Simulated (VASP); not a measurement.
Write the native input for VASP 6.6.1 that does the following.

| Quantity | Value |
| --- | --- |
| Task | single point |
| Functional | PBE |
| Potentials or basis | VASP PAW PBE potentials, release 64 (Ga_d, As) |
| Cutoff | 500 eV |
| k mesh | 7 × 7 × 7 |
| Occupations | fermi-dirac, width 0.02 eV |
| Spin | no spin polarisation |
| Dipole correction | no |
| Further INCAR settings | ALGO = Normal; EDIFF = 1e-06; NBANDS = 16 |

The structure of GaAs lies in POSCAR:

```
GaAs
1.0
    0.0000000000      2.8624640167      2.8624640167
    2.8624640167      0.0000000000      2.8624640167
    2.8624640167      2.8624640167      0.0000000000
Ga As
1 1
Direct
    0.0000000000      0.0000000000      0.0000000000
    0.2500000000      0.2500000000      0.2500000000
```

The input as run:

INCAR

```
  PREC = Accurate
  ENCUT = 500
  EDIFF = 1E-6
  ISMEAR = -1
  SIGMA = 0.02
  LREAL = F
  LASPH = T
  NELM = 120
  ALGO = Normal
  ISIF = 2
  LWAVE = F
  LCHARG = F
  GGA = PE
  NBANDS = 16
  GGA_COMPAT = F
```

KPOINTS

```
Automatic mesh
0
Gamma
  7 7 7
```

Potentials or basis: VASP PAW PBE potentials, release 64 (Ga_d, As).

Command:

```console
$ cat potpaw_PBE.64/Ga_d/POTCAR potpaw_PBE.64/As/POTCAR > POTCAR
$ mpirun -np 1 vasp_std > vasp.out
```

It gave:

The pressure is 0.8 GPa and the band gap on the k mesh is 0.24 eV.

Caveat: semilocal functionals underestimate gaps, and a narrow one can read as zero.

Run time: 12 s on 1 thread of Intel Xeon 8481C (shared host), peak memory 0.17 GiB.
